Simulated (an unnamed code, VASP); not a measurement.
## CdF3 in VASP and in the unnamed code

```
CELL_PARAMETERS angstrom
0.00000 2.90799 2.90799
2.90799 0.00000 2.90799
2.90799 2.90799 0.00000
ATOMIC_POSITIONS crystal
Cd 0.00000 0.00000 0.00000
F 0.25000 0.25000 0.25000
F 0.75000 0.75000 0.75000
F 0.50000 0.50000 0.50000
```

Alike in both runs: task single point; functional PBEsol; k mesh 12 × 12 × 12; occupations gaussian, width 0.1 eV; collinear spin.

|  | VASP | unnamed code |
| --- | --- | --- |
| version | VASP 6.6.1 | unnamed code |
| potentials or method | VASP PAW PBE potentials, release 64 (Cd, F) | scalar-relativistic, plane waves, PAW |
| plane-wave cutoff (eV) | 520 | 420 |
| valence electrons in the cell | 33 | 41 |

```tsv
	VASP	unnamed code	unnamed code less VASP
gap on the k mesh at the Fermi level (eV)	none	none	-
pressure (GPa)	-10.3	-10.3	+0.03
net moment per atom (μB)	0.25	0.25	0.000
size of the moment on the site where the two differ most (μB)	0.52	0.58	+0.053
```

VASP's potentials were made for PBE, not for PBEsol. Site moments also hang on the region over which each program counts them. A gap of «none» marks a metal or a gap that the smearing closes. VASP's potentials hold 33 valence electrons a cell and the unnamed code's 41, so a difference there can come from the potentials and not from the codes.

Cost of the runs:

- unnamed code: 12 s of wall time on 1 thread of an AMD EPYC 7R43 (Zen 3), started by `dft run input.yaml --threads 1 --pin off --max-ram 2560MiB --backend cpu --events-out ev --progress --plain --runs-dir out`.

Each run was timed once on a shared host, so it is rough. A time includes anything else that the run computed. The unnamed code was a development build.
